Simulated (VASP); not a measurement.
Write the native input for VASP 6.6.1 that does the following.

```yaml
Task: relaxation of the atoms
Functional: PBE
Potentials_or_basis: VASP PAW PBE potentials, release 64 (B, Al, N)
Cutoff: 520 eV
k_mesh: 4 × 4 × 2
Occupations: fermi-dirac, width 0.01 eV
Spin: no spin polarisation
Dipole_correction: no
Further_INCAR_settings: LREAL = Auto; ALGO = Normal; EDIFF = 1e-06; IBRION = 2; EDIFFG = -0.03; NSW = 60
```

The structure of Al15BN16 (a cell with a defect) lies in POSCAR:

```
Al15BN16
1.0
    6.2260000000      0.0000000000      0.0000000000
   -3.1130000000      5.3918741640      0.0000000000
    0.0000000000      0.0000000000      9.9620000000
B Al N
1 15 16
Direct
    0.1666666666      0.3333333334      0.0000000000
    0.1666666666      0.3333333334      0.5000000000
    0.1666666666      0.8333333334      0.0000000000
    0.1666666666      0.8333333334      0.5000000000
    0.6666666666      0.3333333334      0.0000000000
    0.6666666666      0.3333333334      0.5000000000
    0.6666666666      0.8333333334      0.0000000000
    0.6666666666      0.8333333334      0.5000000000
    0.3333333334      0.1666666666      0.2500000000
    0.3333333334      0.1666666666      0.7500000000
    0.3333333334      0.6666666666      0.2500000000
    0.3333333334      0.6666666666      0.7500000000
    0.8333333334      0.1666666666      0.2500000000
    0.8333333334      0.1666666666      0.7500000000
    0.8333333334      0.6666666666      0.2500000000
    0.8333333334      0.6666666666      0.7500000000
    0.1666666666      0.3333333334      0.1900000000
    0.1666666666      0.3333333334      0.6900000000
    0.1666666666      0.8333333334      0.1900000000
    0.1666666666      0.8333333334      0.6900000000
    0.6666666666      0.3333333334      0.1900000000
    0.6666666666      0.3333333334      0.6900000000
    0.6666666666      0.8333333334      0.1900000000
    0.6666666666      0.8333333334      0.6900000000
    0.3333333334      0.1666666666      0.4400000000
    0.3333333334      0.1666666666      0.9400000000
    0.3333333334      0.6666666666      0.4400000000
    0.3333333334      0.6666666666      0.9400000000
    0.8333333334      0.1666666666      0.4400000000
    0.8333333334      0.1666666666      0.9400000000
    0.8333333334      0.6666666666      0.4400000000
    0.8333333334      0.6666666666      0.9400000000
```

The input as run:

INCAR

```
ALGO = Normal
EDIFF = 1E-6
EDIFFG = -0.03
ENCUT = 520
GGA = PE
IBRION = 2
ISIF = 2
ISMEAR = -1
KPAR = 2
LASPH = T
LCHARG = F
LREAL = Auto
LWAVE = F
NELM = 80
NSW = 60
PREC = Accurate
SIGMA = 0.01
```

KPOINTS

```
k-points
0
Gamma
  4 4 2
```

Potentials or basis: VASP PAW PBE potentials, release 64 (B, Al, N).

Run with:

```sh
$ cat potpaw_PBE.64/B/POTCAR potpaw_PBE.64/Al/POTCAR potpaw_PBE.64/N/POTCAR > POTCAR
$ mpirun -np 2 vasp_std > vasp.out
```

Results of the run:

| Quantity | Value |
| --- | --- |
| Energy gained by relaxing | 38.8 meV/atom |
| Ionic steps | 14 |
| Pressure after relaxing | -2.5 GPa |
| Largest force after relaxing | 0.026 eV/Å |
| Band gap on the k mesh | 3.67 eV |

It took 28 min on 2 MPI ranks on Intel(R) Xeon(R) Platinum 8488C (Sapphire Rapids) (shared host), peak memory 0.55 GiB a rank.
